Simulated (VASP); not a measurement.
Wanted: the native input for a VASP 6.6.1 run.

```
Task                   : single point
Functional             : PBEsol
Potentials or basis    : VASP PAW PBE potentials, release 64 (Mg, S)
Cutoff                 : 600 eV
k mesh                 : 6 × 4 × 6
Occupations            : gaussian, width 0.02 eV
Spin                   : no spin polarisation
Dipole correction      : no
Further INCAR settings : ALGO = Normal; EDIFF = 1e-06; NBANDS = 16
```

The structure of MgS lies in POSCAR:

```
MgS
1.0
    3.9962471138      0.0000000000      0.0000000000
    0.0000000000      5.6515469315      0.0000000000
    0.0000000000      0.0000000000      3.9962471779
Mg S
2 2
Direct
    0.0000000000      0.0000000000      0.0000000000
    0.5000000000      0.5000000000      0.4999970000
    0.5000000000      0.2500000000      0.0000000000
    0.0000000000      0.7500000000      0.4999970000
```

These files were run (other wordings do the same):

INCAR

```
  ALGO = Normal
  EDIFF = 1E-6
  ENCUT = 600
  GGA = PS
  GGA_COMPAT = False
  ISIF = 2
  ISMEAR = 0
  LASPH = True
  LCHARG = False
  LREAL = False
  LWAVE = False
  NBANDS = 16
  NELM = 120
  PREC = Accurate
  SIGMA = 0.02
```

KPOINTS

```
k-points
0
Gamma
  6 4 6
```

Potentials or basis: VASP PAW PBE potentials, release 64 (Mg, S).

Launch:

```bash
$ cat potpaw_PBE.64/Mg/POTCAR potpaw_PBE.64/S/POTCAR > POTCAR
$ mpirun -np 1 vasp_std > vasp.out
```

It gave:

```yaml
Pressure: -0.1 GPa
Band_gap_on_the_k_mesh: 3.32 eV
```

Caveat: the PAW data sets were made with another functional, which shifts forces and pressure a little.

It took 33 s on 1 thread of Intel(R) Xeon(R) Processor (Emerald Rapids), on a shared host, peak memory 0.23 GiB.
